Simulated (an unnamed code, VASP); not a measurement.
One calculation of C, two programs

```
C
1.0
     0.00000   -4.23330    0.00000
    -2.44557   -2.11665   -3.35975
     2.44557   -2.11665   -3.35975
C
8
Direct
  0.83329 0.50000 0.50000
  0.83329 0.00000 0.00000
  0.33329 0.75000 0.25000
  0.33329 0.25000 0.75000
  0.16671 0.50000 0.50000
  0.16671 0.00000 0.00000
  0.66671 0.75000 0.25000
  0.66671 0.25000 0.75000
```

Alike in both runs: task single point; functional LDA; k mesh 10 × 10 × 10; occupations gaussian, width 0.03 eV; no spin polarisation.

|  | VASP | unnamed code |
| --- | --- | --- |
| version | VASP 6.6.1 | unnamed code |
| potentials or method | VASP PAW LDA potentials, release 64 (C) | scalar-relativistic, plane waves, PAW |
| plane-wave cutoff (eV) | 520 | 420 |
| valence electrons in the cell | 32 | 32 |

```csv
,VASP,unnamed code,unnamed code less VASP
gap on the k mesh at the Fermi level (eV),none,none,-
pressure (GPa),0.8,0.0,-0.81
"traceless stress, the component that is largest in VASP (GPa)",-0.94,-0.02,+0.926
rms of the force components (eV/Å),0.005,0.005,0.0000
```

LDA's correlation is that of Perdew and Zunger in VASP and of Perdew and Wang (1992) in the unnamed code. Atom by atom the forces differ by 0.000 eV/Å (rms over components). A gap of «none» marks a metal or a gap that the smearing closes.

Run times:

- unnamed code: 13 s of wall time on 1 thread of an Arm Neoverse V2, started by `dft run input.yaml --threads 1 --pin off --max-ram 2560MiB --backend cpu --events-out ev --progress --plain --runs-dir out`.

Each run was timed once on a host shared with other jobs, which can slow it. A run may also have computed things that aren't shown. The unnamed code was a development build. These times show the scale of the cost.
